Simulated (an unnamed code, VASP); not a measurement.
# ZrFePb2O6 in VASP and in the unnamed code

INCAR

```
ALGO = Normal
EDIFF = 1E-6
ENCUT = 520
GGA = PE
GGA_COMPAT = False
ISIF = 2
ISMEAR = -1
ISPIN = 2
LASPH = True
LCHARG = True
LDAU = True
LDAUJ = 0 0 0 0
LDAUL = -1 -1 -1 2
LDAUPRINT = 1
LDAUTYPE = 2
LDAUU = 0 0 0 3
LELF = True
LMAXMIX = 4
LORBIT = 11
LREAL = False
LVHAR = True
LWAVE = False
MAGMOM = 0 0 0 0 0 0 0 0 0 2
NBANDS = 57
NELM = 200
PREC = Accurate
SIGMA = 0.02
```

KPOINTS

```
k-points
0
Gamma
  3 2 2
```

The input POSCAR:

```
ZrFePb2O6
1.0
    4.1340000000      0.0000000000      0.0000000000
    0.0000000000      5.8900000000      0.0000000000
    0.0000000000      0.0000000000      5.8970000000
Pb O Zr Fe
2 6 1 1
Direct
    0.9968171500      0.0157058700      0.9965437200
    0.0065115100      0.5084064300      0.5024296300
    0.4808347200      0.2628680800      0.2134458400
    0.5059865800      0.7439535800      0.2233607500
    0.9940592100      0.5023366800      0.9783567800
    0.5143185800      0.7599181900      0.7174416200
    0.4939448100      0.2357381300      0.7292261300
    0.0035026400      0.9957908100      0.4793704500
    0.4919395200      0.4947165600      0.9653618500
    0.4960415100      0.9957286600      0.4685153100
```

Input for the unnamed code:

```yaml
crystal:
  lattice:
    - [4.134, 0.0, 0.0]
    - [0.0, 5.89, 0.0]
    - [0.0, 0.0, 5.897]
  atoms:
    - { symbol: Pb, position: [0.99681715, 0.01570587, 0.99654372] }
    - { symbol: O, position: [0.48083472, 0.26286808, 0.21344584] }
    - { symbol: O, position: [0.50598658, 0.74395358, 0.22336075] }
    - { symbol: O, position: [0.99405921, 0.50233668, 0.97835678] }
    - { symbol: Zr, position: [0.49193952, 0.49471656, 0.96536185] }
    - { symbol: Pb, position: [0.00651151, 0.50840643, 0.50242963] }
    - { symbol: O, position: [0.51431858, 0.75991819, 0.71744162] }
    - { symbol: O, position: [0.49394481, 0.23573813, 0.72922613] }
    - { symbol: O, position: [0.00350264, 0.99579081, 0.47937045] }
    - { symbol: Fe, position: [0.49604151, 0.99572866, 0.46851531], spin: 2.0 }
magnetization:
  spin_polarized: true
hamiltonian:
  xc: pbe
  pseudopotentials: { kind: paw }
  hubbard: { sites: [{ species: Fe, l: d, u_eff: 3.0 }] }
basis:
  ecutwfc: 420
kpoints:
  mp_grid: { grid: [3, 2, 2] }
scf:
  occupations: { method: fermi_dirac, width: 0.02 }
  lower_state_search: "off"
output:
  forces: true
  stress: true
```

Change from the starting cell: moments + scaled by 0.5, plain SCF.

Alike in both runs: task single point; functional PBE; k mesh 3 × 2 × 2; occupations fermi-dirac, width 0.02 eV; collinear spin; Hubbard terms Fe d U = 3.0 eV.

|  | VASP | unnamed code |
| --- | --- | --- |
| version | VASP 6.6.1 | unnamed code |
| potentials or method | VASP PAW PBE potentials, release 64 (Pb_d, O, Zr_sv, Fe), cutoff 520 eV | PAW, plane waves, scalar-relativistic |
| valence electrons in the cell | 84 | 92 |

The unnamed code gave:

| Property | Result |
| --- | --- |
| pressure (GPa) | -6.5 |
| rms of the force components (eV/Å) | 0.659 |
| net moment per atom (μB) | 0.40 |
| size of the moment on the site where the two differ most (μB) | 3.61 |

Q: Estimate VASP's values.

A: Pressure (GPa): -6.6; rms of the force components (eV/Å): 0.667; net moment per atom (μB): 0.41; size of the moment on the site where the two differ most (μB): 3.87.

Site moments also hang on the region over which each program counts them. The programs project onto different local orbitals, so the same U acts differently, and such runs can settle in different states. VASP's potentials hold 84 valence electrons a cell and the unnamed code's 92, so a difference there can come from the potentials and not from the codes. The unnamed code's warnings: filled band counts differ across k points.

The k mesh is coarse, so the values compare programs but aren't converged. Neither program's run includes spin-orbit coupling.

Time and hardware:

|  | VASP | unnamed code |
| --- | --- | --- |
| wall time | not given | 7.7 s |
| run on | 1 core | 4 threads |
| processor | virtual AMD Turin | Arm Neoverse V1 |
| launch command | `mpirun -np 1 vasp_std > vasp.out` | `dft run input.yaml --threads 4 --pin off --max-ram 9216MiB --backend cpu --events-out ev --progress --plain --runs-dir out` |

Each run was timed once on a shared host, so it is rough. A run may also have computed things that aren't shown. The unnamed code was a development build.
